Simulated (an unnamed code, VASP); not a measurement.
## TiB2 in VASP and in the unnamed code

POSCAR

```
TiB2
1.0
    6.0635047162      0.0000000578      0.0000000000
   -4.5476286123      7.8767236369      0.0000000000
    0.0000000000      0.0000000000      6.4483601606
Ti B
12 24
Direct
    0.0000000000      0.0000000000      0.0000000000
    0.0000000000      0.0000000000      0.5000000000
    0.0000000000      0.3333333333      0.0000000000
    0.0000000000      0.3333333333      0.5000000000
    0.0000000000      0.6666666667      0.0000000000
    0.0000000000      0.6666666667      0.5000000000
    0.5000000000      0.0000000000      0.0000000000
    0.5000000000      0.0000000000      0.5000000000
    0.5000000000      0.3333333333      0.0000000000
    0.5000000000      0.3333333333      0.5000000000
    0.5000000000      0.6666666667      0.0000000000
    0.5000000000      0.6666666667      0.5000000000
    0.1666666666      0.2222222222      0.2500000000
    0.3333333334      0.1111111111      0.2500000000
    0.1666666666      0.2222222222      0.7500000000
    0.3333333334      0.1111111111      0.7500000000
    0.1666666666      0.5555555556      0.2500000000
    0.3333333334      0.4444444444      0.2500000000
    0.1666666666      0.5555555556      0.7500000000
    0.3333333334      0.4444444444      0.7500000000
    0.1666666666      0.8888888889      0.2500000000
    0.3333333334      0.7777777778      0.2500000000
    0.1666666666      0.8888888889      0.7500000000
    0.3333333334      0.7777777778      0.7500000000
    0.6666666666      0.2222222222      0.2500000000
    0.8333333333      0.1111111111      0.2500000000
    0.6666666666      0.2222222222      0.7500000000
    0.8333333333      0.1111111111      0.7500000000
    0.6666666666      0.5555555556      0.2500000000
    0.8333333333      0.4444444444      0.2500000000
    0.6666666666      0.5555555556      0.7500000000
    0.8333333333      0.4444444444      0.7500000000
    0.6666666666      0.8888888889      0.2500000000
    0.8333333333      0.7777777778      0.2500000000
    0.6666666666      0.8888888889      0.7500000000
    0.8333333333      0.7777777778      0.7500000000
```

Contents of INCAR.step1:

```
  PREC = Accurate
  ENCUT = 520
  ISMEAR = 1
  SIGMA = 0.1
  LREAL = Auto
  LASPH = True
  NELM = 60
  NBANDS = 132
  GGA = PE
  ALGO = Normal
  EDIFF = 1E-4
  LWAVE = True
  LCHARG = False
```

INCAR.step2

```
  PREC = Accurate
  ENCUT = 520
  EDIFF = 1E-6
  ISMEAR = 1
  SIGMA = 0.1
  LREAL = Auto
  LASPH = True
  NELM = 60
  ALGO = Normal
  ISIF = 2
  LWAVE = False
  LCHARG = False
  METAGGA = R2SCAN
  LMIXTAU = True
  NBANDS = 132
  ISTART = 1
```

KPOINTS

```
regular mesh
0
Gamma
  3 2 2
```

Input for the unnamed code:

```yaml
crystal:
  lattice:
    - [6.0635047162, 5.78e-08, 0.0]
    - [-4.5476286123, 7.8767236369, 0.0]
    - [0.0, 0.0, 6.4483601606]
  atoms:
    - { symbol: Ti, position: [0.0, 0.0, 0.0] }
    - { symbol: B, position: [0.1666666666, 0.2222222222, 0.25] }
    - { symbol: B, position: [0.3333333334, 0.1111111111, 0.25] }
    - { symbol: Ti, position: [0.0, 0.0, 0.5] }
    - { symbol: B, position: [0.1666666666, 0.2222222222, 0.75] }
    - { symbol: B, position: [0.3333333334, 0.1111111111, 0.75] }
    - { symbol: Ti, position: [0.0, 0.3333333333, 0.0] }
    - { symbol: B, position: [0.1666666666, 0.5555555556, 0.25] }
    - { symbol: B, position: [0.3333333334, 0.4444444444, 0.25] }
    - { symbol: Ti, position: [0.0, 0.3333333333, 0.5] }
    - { symbol: B, position: [0.1666666666, 0.5555555556, 0.75] }
    - { symbol: B, position: [0.3333333334, 0.4444444444, 0.75] }
    - { symbol: Ti, position: [0.0, 0.6666666667, 0.0] }
    - { symbol: B, position: [0.1666666666, 0.8888888889, 0.25] }
    - { symbol: B, position: [0.3333333334, 0.7777777778, 0.25] }
    - { symbol: Ti, position: [0.0, 0.6666666667, 0.5] }
    - { symbol: B, position: [0.1666666666, 0.8888888889, 0.75] }
    - { symbol: B, position: [0.3333333334, 0.7777777778, 0.75] }
    - { symbol: Ti, position: [0.5, 0.0, 0.0] }
    - { symbol: B, position: [0.6666666666, 0.2222222222, 0.25] }
    - { symbol: B, position: [0.8333333333, 0.1111111111, 0.25] }
    - { symbol: Ti, position: [0.5, 0.0, 0.5] }
    - { symbol: B, position: [0.6666666666, 0.2222222222, 0.75] }
    - { symbol: B, position: [0.8333333333, 0.1111111111, 0.75] }
    - { symbol: Ti, position: [0.5, 0.3333333333, 0.0] }
    - { symbol: B, position: [0.6666666666, 0.5555555556, 0.25] }
    - { symbol: B, position: [0.8333333333, 0.4444444444, 0.25] }
    - { symbol: Ti, position: [0.5, 0.3333333333, 0.5] }
    - { symbol: B, position: [0.6666666666, 0.5555555556, 0.75] }
    - { symbol: B, position: [0.8333333333, 0.4444444444, 0.75] }
    - { symbol: Ti, position: [0.5, 0.6666666667, 0.0] }
    - { symbol: B, position: [0.6666666666, 0.8888888889, 0.25] }
    - { symbol: B, position: [0.8333333333, 0.7777777778, 0.25] }
    - { symbol: Ti, position: [0.5, 0.6666666667, 0.5] }
    - { symbol: B, position: [0.6666666666, 0.8888888889, 0.75] }
    - { symbol: B, position: [0.8333333333, 0.7777777778, 0.75] }
basis:
  ecutwfc: 500
  xc_grid: 2
hamiltonian:
  xc: r2scan
  pseudopotentials: { kind: paw, paw: { folder: soft_1 } }
kpoints:
  mp_grid: { grid: [3, 2, 2] }
scf:
  occupations: { method: methfessel_paxton, width: 0.1 }
  max_iter: 120
output:
  forces: true
  stress: true
```

Alike in both runs: task single point; functional r2SCAN; k mesh 3 × 2 × 2; occupations methfessel-paxton of order 1, width 0.1 eV; no spin polarisation.

|  | VASP | unnamed code |
| --- | --- | --- |
| version | VASP 6.6.1 | unnamed code |
| potentials or method | VASP PAW PBE potentials, release 64 (Ti_sv, B) | plane-wave PAW DFT |
| plane-wave cutoff (eV) | 520 | 500 |
| valence electrons in the cell | 216 | 216 |

VASP gave:

```
pressure (GPa) : -0.4
```

Question: What did the unnamed code give for the same quantities?

Answer: Pressure (GPa): -1.1.

VASP's potentials were made for PBE, not for r2SCAN.

The k mesh is coarse, so the values compare programs but aren't converged.

Cost of the runs:

|  | VASP | unnamed code |
| --- | --- | --- |
| wall time | not given | 4 s |
| run on | 1 core | 8 threads |
| processor | Intel Xeon 8259CL | Intel Xeon Platinum 8488C (Sapphire Rapids) |
| launch command | `mpirun -np 1 vasp_std > vasp.out` | `dft run input.yaml --threads 8 --pin off --max-ram 18841MiB --backend cpu --events-out ev --progress --plain --runs-dir out` |

Each run was timed once on a host shared with other jobs, which can slow it. A time includes anything else that the run computed. The unnamed code was a development build. These times show the scale of the cost.
